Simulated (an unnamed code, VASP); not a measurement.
## One calculation of SiO2, two programs

```
CELL_PARAMETERS angstrom
4.91656 0.00000 0.00000
-2.45828 4.25786 0.00000
0.00000 0.00000 5.43163
ATOMIC_POSITIONS crystal
Si 0.46880 0.00000 0.66667
Si 0.53120 0.53120 0.00000
Si 0.00000 0.46880 0.33333
O 0.73144 0.14454 0.45218
O 0.85546 0.58690 0.11885
O 0.41310 0.26856 0.78551
O 0.26856 0.41310 0.21449
O 0.58690 0.85546 0.88115
O 0.14454 0.73144 0.54782
```

Alike in both runs: functional RPBE; k mesh 6 × 6 × 5; occupations fermi-dirac, width 0.05 eV; no spin polarisation.

```csv
,VASP,unnamed code
version,VASP 6.6.1,unnamed code
potentials or method,"VASP PAW PBE potentials, release 64 (Si, O)",unnamed-code PAW
plane-wave cutoff (eV),600,420
valence electrons in the cell,48,48
task,single point,band structure
```

The unnamed code gave:

| Property | Result |
| --- | --- |
| gap on the k mesh at the Fermi level (eV) | 6.18 |
| least direct gap on the mesh (eV) | 6.47 |
| pressure (GPa) | 9.0 |
| traceless stress, the component that is largest in VASP (GPa) | -0.10 |
| rms of the force components (eV/Å) | 0.194 |

Problem. What did VASP give for the same quantities?

Solution. gap on the k mesh at the Fermi level (eV): 6.18; least direct gap on the mesh (eV): 6.48; pressure (GPa): 8.4; traceless stress, the component that is largest in VASP (GPa): -0.09; rms of the force components (eV/Å): 0.174.

VASP's potentials were made for PBE, not for RPBE. Atom by atom the forces differ by 0.020 eV/Å (rms over components). With one functional, cell and mesh, what is left measures potentials, basis and numerics.

How long it took:

|  | VASP | unnamed code |
| --- | --- | --- |
| wall time | not given | 15 s |
| run on | 1 core | 4 threads |
| processor | Intel Xeon Platinum 8375C (Ice Lake) | Arm Neoverse V1 |
| launch command | `mpirun -np 1 vasp_std > vasp.out` | `dft run input.yaml --threads 4 --pin off --max-ram 11264MiB --backend cpu --events-out ev --progress --plain --runs-dir out` |

Each time is that of a single run on a shared host, so it is rough. A time includes anything else that the run computed. The unnamed code was a development build.
